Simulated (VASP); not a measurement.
The system is In2SiS.

```
In Si S
1.0
     4.14886    0.00000    0.00000
    -2.07443    3.59302    0.00000
     0.00000    0.00000    6.15936
In Si S
2 1 1
Direct
  0.00000 0.00000 0.24273
  0.00000 0.00000 0.75727
  0.66667 0.33333 0.00000
  0.33333 0.66667 0.50000
```

The cell was generated, and may not be a known phase.

```yaml
Program: VASP 6.6.1
Task: relaxation of cell and atoms
Functional: PBE
Potentials_or_basis: VASP PAW PBE potentials, release 64 (In_d, Si, S)
Cutoff: 500 eV
k_mesh: 4 × 4 × 3
Occupations: gaussian, width 0.15 eV
Spin: no spin polarisation
```

At the start: pressure 1.5 GPa; volume 22.95 Å³/atom.

How do energy, volume and symmetry change on relaxing?

Over 10 steps the energy falls by 143.7 meV/atom and the volume is 22.62 Å³/atom (-1.5 %); space group P-6m2 (No. 187, to 0.1 Å) before and after.

The path:
| step | energy change (eV) | largest force (eV/Å) | pressure (GPa) | volume (Å³) |
| --- | --- | --- | --- | --- |
| 1 | 0.0000 | 0.0853 | 1.48 | 91.82 |
| 2 | -0.3442 | 0.0821 | -1.17 | 94.39 |
| 3 | -0.4410 | 0.2188 | -2.18 | 95.83 |
| 4 | -0.4171 | 0.5747 | -4.05 | 98.13 |
| 5 | -0.4702 | 0.4002 | -2.79 | 96.63 |
| 6 | -0.4740 | 0.4461 | -3.00 | 96.88 |
| 7 | -0.5638 | 0.3170 | 0.28 | 90.13 |
| 8 | -0.5642 | 0.3271 | 0.07 | 90.49 |
| 9 | -0.5738 | 0.1027 | 0.15 | 90.47 |
| 10 | -0.5747 | 0.0085 | 0.19 | 90.47 |

Final structure:
```xyz
4
Lattice="3.8178 0.0000 0.0000 -1.9089 3.3063 0.0000 0.0000 0.0000 7.1668" Properties=species:S:1:pos:R:3 pbc="T T T"
In    1.9089    3.3063    1.7813
In    0.0000    0.0000    5.3855
Si    1.9089    1.1021    0.0000
S     0.0000    2.2042    3.5834
```

Caveat: the k points lie up to 0.48 Å⁻¹ apart in the final cell, too coarse for converged energies and pressures of a metal; a cell axis changed by over 15 % at a fixed basis, so the end point is rough.

Cost: the PBE cell relaxation behind this (4 atoms in its input) took 4.4 min of wall time on one MPI rank of Intel Xeon 8481C. Launch command: `mpirun -np 1 vasp_std > vasp.out`. The host was shared with other jobs.
